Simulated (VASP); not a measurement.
# Fe (P6_3/mmc) in VASP: notebook, part 2 of 2

VASP 6.6.1. Earlier steps stand in the parts before.

## (5) Single point, LDA (9.22 Å³/atom)

This run uses another cell than the first one, of 9.22 Å³/atom.

INCAR reads:

```
PREC = Accurate ; ENCUT = 520
EDIFF = 1E-6 ; ISMEAR = -1
SIGMA = 0.1 ; LREAL = False
LASPH = True ; NELM = 80
ALGO = Normal ; ISIF = 2
LWAVE = False ; LCHARG = False
NBANDS = 24
```

KPOINTS reads:

```
Automatic mesh
0
Gamma
  17 17 5
```

POSCAR reads:

```
Fe
1.0
    2.3648095024      0.0000000000      0.0000000000
   -1.1824047512      2.0479851042      0.0000000000
    0.0000000000      0.0000000000      7.6108407533
Fe
4
Direct
    1.0000000000      0.0000000000      0.0000000000
    1.0000000000      0.0000000000      0.5000000000
    0.3333333333      0.6666666667      0.2500000000
    0.6666666667      0.3333333333      0.7500000000
```

Potentials or basis: VASP PAW LDA potentials, release 64 (Fe).

Launch:

```console
$ cat potpaw_LDA.64/Fe/POTCAR > POTCAR
$ mpirun -np 1 vasp_std > vasp.out
```

OUTCAR:

```text
PREC = Accurate
   ENCUT = 520
   EDIFF = 1E-6
   ISMEAR = -1
   LREAL = False
   LASPH = True
   NELM = 80
   ISIF = 2

 ion  position               nearest neighbor table
   1  0.000  0.000  0.000-   3 2.34   4 2.34   4 2.34   3 2.34   4 2.34   3 2.34
   2  0.000  0.000  0.500-   3 2.34   4 2.34   4 2.34   3 2.34   4 2.34   3 2.34
   3  0.333  0.667  0.250-   1 2.34   2 2.34   1 2.34   2 2.34   1 2.34   2 2.34
   4  0.667  0.333  0.750-   1 2.34   2 2.34   1 2.34   2 2.34   1 2.34   2 2.34

  LATTYP: Found a hexagonal cell.
 ALAT       =     2.3648095024
 C/A-ratio  =     3.2183737191
[... 848 lines left out ...]
  --------------------------------------------------------------------------------------
  -------------------------------------------------------------------------------------
  Total        3.4725447      3.4725447      3.4831188      0.0000000     -0.0000000      0.0000000
  in kB      150.9394735    150.9394735    151.3990941      0.0000000     -0.0000000      0.0000000
  external PRESSURE =     151.0926804 kB  Pullay stress =       0.0000000 kB

 VOLUME and BASIS-vectors are now :
 -----------------------------------------------------------------------------
  energy-cutoff  :      520.00
  volume of cell :       36.86
      direct lattice vectors                 reciprocal lattice vectors
     2.364809502  0.000000000  0.000000000     0.422867042  0.244142401  0.000000000
    -1.182404751  2.047985104  0.000000000     0.000000000  0.488284801  0.000000000
     0.000000000  0.000000000  7.610840753     0.000000000  0.000000000  0.131391529

 POSITION                                       TOTAL-FORCE (eV/Angst)
 -----------------------------------------------------------------------------------
      0.00000      0.00000      0.00000        -0.000000      0.000000     -0.000000
      0.00000      0.00000      3.80542        -0.000000      0.000000     -0.000000
     -0.00000      1.36532      1.90271        -0.000000      0.000000     -0.000000
      1.18240      0.68266      5.70813         0.000000     -0.000000      0.000000
 -----------------------------------------------------------------------------------
    total drift:                                0.000000     -0.000000      0.000000

  FREE ENERGIE OF THE ION-ELECTRON SYSTEM (eV)
  ---------------------------------------------------
  free  energy   TOTEN  =       -37.4343672429 eV

  energy  without entropy=      -37.2394500722  energy(sigma->0) =      -37.33690866
```

stdout:

```text
POSCAR found type information on POSCAR Fe
 POSCAR found :  1 types and       4 ions
 scaLAPACK will be used
 LDA part: xc-table for (Slater(with rela. corr.)+CA(PZ))
 , standard interpolation
 POSCAR, INCAR and KPOINTS ok, starting setup
 FFT: planning ... GRIDC
 FFT: planning ... GRID_SOFT
 FFT: planning ... GRID
 WAVECAR not read
 entering main loop
```

Wall time 97 s (1 thread of Intel Xeon 8259CL, shared host); peak memory 0.18 GiB.

What came out:

```
Free energy            : -37.4344 eV
Pressure               : 15.1 GPa
Band gap on the k mesh : zero (bands 16 and 17 overlap by 2.01 eV)
```

Levels at points of the mesh, in eV from the Fermi level:
| k point | band 13 | band 14 | band 15 | band 16 | band 17 | band 18 | band 19 | band 20 |
| --- | --- | --- | --- | --- | --- | --- | --- | --- |
| (0.00, 0.00, 0.00) | -1.64 | -1.55 | -1.55 | -0.54 | -0.54 | -0.02 | -0.02 | 0.41 |

Caveat: the cell stands under pressure; the run has no spin polarisation. Spin polarisation is off, so any magnetic state and its effect on volume and gap are missing.

## (6) Single point, LDA (9.60 Å³/atom)

INCAR reads:

```
ALGO = Normal
EDIFF = 1E-7
ENCUT = 520
GGA = CA
ISIF = 2
ISMEAR = -1
LASPH = T
LCHARG = F
LREAL = F
LWAVE = F
NBANDS = 24
NELM = 80
PREC = Accurate
SIGMA = 0.1
```

KPOINTS reads:

```
k-points
0
Gamma
  17 17 5
```

POSCAR reads:

```
Fe
1.0
    2.3972081792      0.0000000000      0.0000000000
   -1.1986040896      2.0760431813      0.0000000000
    0.0000000000      0.0000000000      7.7151118029
Fe
4
Direct
    1.0000000000      0.0000000000      0.0000000000
    1.0000000000      0.0000000000      0.5000000000
    0.3333333333      0.6666666667      0.2500000000
    0.6666666667      0.3333333333      0.7500000000
```

Potentials or basis: VASP PAW LDA potentials, release 64 (Fe).

Launch:

```console
$ cat potpaw_LDA.64/Fe/POTCAR > POTCAR
$ mpirun -np 1 vasp_std > vasp.out
```

Run time: 1.9 min. Hardware: 1 thread of Intel Xeon 8259CL, shared host; peak memory 0.19 GiB.

The run converged. Its results:

* Free energy: -37.5026 eV
* Pressure: -0.3 GPa
* Band gap on the k mesh: zero (bands 16 and 17 overlap by 1.89 eV)

Stress tensor (GPa, compression positive):
```
-0.23  0.00  0.00
 0.00 -0.23  0.00
 0.00  0.00 -0.42
```

Levels at points of the mesh, in eV from the Fermi level:
```tsv
k point	band 14	band 15	band 16	band 17	band 18	band 19
(0.00, 0.00, 0.00)	-1.46	-1.46	-0.51	-0.51	-0.02	-0.02
```

Caveat: the run has no spin polarisation.

## (7) The runs side by side

```csv
cell,k mesh,gap on the mesh (eV),pressure (GPa)
"a = 2.397, b = 2.397, c = 7.715 Å, angles 90.0, 90.0, 120.0°, 4 atoms",14 × 14 × 4,none,-0.3
"a = 2.297, b = 2.297, c = 7.393 Å, angles 90.0, 90.0, 120.0°, 4 atoms",17 × 17 × 5,none,58.4
"a = 2.331, b = 2.331, c = 7.504 Å, angles 90.0, 90.0, 120.0°, 4 atoms",17 × 17 × 5,none,34.3
"a = 2.365, b = 2.365, c = 7.611 Å, angles 90.0, 90.0, 120.0°, 4 atoms",17 × 17 × 5,none,15.1
"a = 2.397, b = 2.397, c = 7.715 Å, angles 90.0, 90.0, 120.0°, 4 atoms",17 × 17 × 5,none,-0.3
```

Alike in all rows: task single point; level LDA; potentials or basis VASP PAW LDA potentials, release 64 (Fe); no spin polarisation; cutoff (eV) 520; smearing fermi-dirac 0.1 eV.

Caveats: the run has no spin polarisation; the cell stands under pressure (at least some runs).

Total energies depend on the potentials used, so only differences within one code and one set of settings carry meaning.
